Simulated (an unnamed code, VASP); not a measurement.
This is a calculation of HfIn4SiO6 for the unnamed code.

input.yaml

```yaml
crystal:
  lattice:
    - [5.27743, 0.0, 0.0]
    - [-2.63872, 4.57039, 0.0]
    - [0.0, 0.0, 10.55905]
  atoms:
    - { symbol: Hf, position: [0.66667, 0.33333, 0.0] }
    - { symbol: In, position: [0.0, 0.0, 0.30446] }
    - { symbol: In, position: [0.0, 0.0, 0.69554] }
    - { symbol: In, position: [0.33333, 0.66667, 0.78919] }
    - { symbol: In, position: [0.33333, 0.66667, 0.21081] }
    - { symbol: Si, position: [0.0, 0.0, 0.0] }
    - { symbol: O, position: [0.973, 0.70496, 0.89972] }
    - { symbol: O, position: [0.29504, 0.027, 0.10028] }
    - { symbol: O, position: [0.29504, 0.26804, 0.89972] }
    - { symbol: O, position: [0.73196, 0.70496, 0.10028] }
    - { symbol: O, position: [0.73196, 0.027, 0.89972] }
    - { symbol: O, position: [0.973, 0.26804, 0.10028] }
hamiltonian:
  xc: pbe0
  pseudopotentials: { kind: paw }
kpoints:
  mp_grid: { grid: [3, 3, 1] }
scf:
  occupations: { method: fermi_dirac, width: 0.05 }
output:
  forces: true
  stress: true
  eigenvalues: true
```

Potentials or basis: unnamed-code PAW.

Launch:

```bash
$ dft run input.yaml --threads 8 --pin off --max-ram 20480MiB --backend cpu --events-out ev --progress --plain --runs-dir out
```

Q: Translate it to VASP 6.6.1. Potentials there: VASP PAW PBE potentials, release 64 (Hf_pv, In_d, Si, O).

A: As run (the cutoff follows the program's own potentials):

The input POSCAR:

```
HfIn4SiO6
1.0
    5.2774300000      0.0000000000      0.0000000000
   -2.6387200000      4.5703900000      0.0000000000
    0.0000000000      0.0000000000     10.5590500000
Hf In Si O
1 4 1 6
Direct
    0.6666700000      0.3333300000      0.0000000000
    0.0000000000      0.0000000000      0.3044600000
    0.0000000000      0.0000000000      0.6955400000
    0.3333300000      0.6666700000      0.7891900000
    0.3333300000      0.6666700000      0.2108100000
    0.0000000000      0.0000000000      0.0000000000
    0.9730000000      0.7049600000      0.8997200000
    0.2950400000      0.0270000000      0.1002800000
    0.2950400000      0.2680400000      0.8997200000
    0.7319600000      0.7049600000      0.1002800000
    0.7319600000      0.0270000000      0.8997200000
    0.9730000000      0.2680400000      0.1002800000
```

Contents of INCAR.step1:

```
SYSTEM = HfIn4SiO6
PREC     = Accurate       ! precision mode
ENCUT    = 520            ! plane-wave cutoff, eV
EDIFF    = 1E-5           ! SCF threshold, eV
ISMEAR   = -1             ! smearing method
SIGMA    = 0.05           ! smearing width, eV
LREAL    = .FALSE.        ! projectors in reciprocal space
LASPH    = .TRUE.         ! aspherical terms in the spheres
NELM     = 80             ! most SCF steps
ALGO     = Normal         ! electronic algorithm
ISIF     = 2              ! what is computed and relaxed
LWAVE    = .TRUE.         ! write WAVECAR
NBANDS   = 63             ! bands
GGA      = PE             ! functional
KPAR     = 2
```

The input INCAR.step2:

```
SYSTEM = HfIn4SiO6
PREC     = Accurate       ! precision mode
ENCUT    = 520            ! plane-wave cutoff, eV
EDIFF    = 1E-6           ! SCF threshold, eV
ISMEAR   = -1             ! smearing method
SIGMA    = 0.05           ! smearing width, eV
LREAL    = .FALSE.        ! projectors in reciprocal space
LASPH    = .TRUE.         ! aspherical terms in the spheres
NELM     = 80             ! most SCF steps
ALGO     = Normal         ! electronic algorithm
ISIF     = 2              ! what is computed and relaxed
LWAVE    = .FALSE.        ! write WAVECAR
LCHARG   = .TRUE.         ! write CHGCAR
GGA      = PE             ! functional
LHFCALC  = .TRUE.         ! exact exchange
AEXX     = 0.25           ! exact-exchange fraction
PRECFOCK = Fast         
LVHAR    = .TRUE.       
NBANDS   = 63             ! bands
ISTART   = 1            
KPAR     = 2
```

The input KPOINTS:

```
regular mesh
0
G
  3 3 1
  0 0 0
```

Potentials or basis: VASP PAW PBE potentials, release 64 (Hf_pv, In_d, Si, O).

Launch:

```console
$ cat potpaw_PBE.64/Hf_pv/POTCAR potpaw_PBE.64/In_d/POTCAR potpaw_PBE.64/Si/POTCAR potpaw_PBE.64/O/POTCAR > POTCAR
$ cp INCAR.step1 INCAR
$ mpirun -np 2 vasp_std > vasp.out
$ cp INCAR.step2 INCAR
$ mpirun -np 2 vasp_std > vasp.out
```

Both were run:

|  | VASP | unnamed code | unnamed code less VASP |
| --- | --- | --- | --- |
| gap on the k mesh at the Fermi level (eV) | 0.92 | 0.87 | -0.051 |
| least direct gap on the mesh (eV) | 2.79 | 2.76 | -0.035 |
| pressure (GPa) | -3.3 | -2.7 | +0.61 |
| traceless stress, the component that is largest in VASP (GPa) | 0.54 | 0.27 | -0.272 |
| rms of the force components (eV/Å) | 0.151 | 0.139 | -0.0119 |

Atom by atom the forces differ by 0.086 eV/Å (rms over components). The functional is the same, so the differences come from potentials, cutoffs and numerics. VASP's potentials hold 102 valence electrons a cell and the unnamed code's 118, so a difference there can come from the potentials and not from the codes.

The k mesh is coarse, so the values compare programs but aren't converged. Spin-orbit coupling is off throughout. Noted on the unnamed code's run: odd divisions of the mesh miss points on the zone boundary, where band edges often lie, so the gap on the mesh can be too wide.

Time and hardware:

|  | unnamed code | VASP |
| --- | --- | --- |
| wall time | 125 s | not given |
| run on | 8 threads | 2 cores (one MPI rank each) |
| processor | Intel Xeon at 2.5 GHz (Skylake/Cascade Lake) | Intel Xeon Platinum 8259CL (Skylake/Cascade Lake) |
| launch command | `dft run input.yaml --threads 8 --pin off --max-ram 20480MiB --backend cpu --events-out ev --progress --plain --runs-dir out` | `mpirun -np 2 vasp_std > vasp.out` |

Each run was timed once on a shared host, so it is rough. A time includes anything else that the run computed. The unnamed code was a development build.
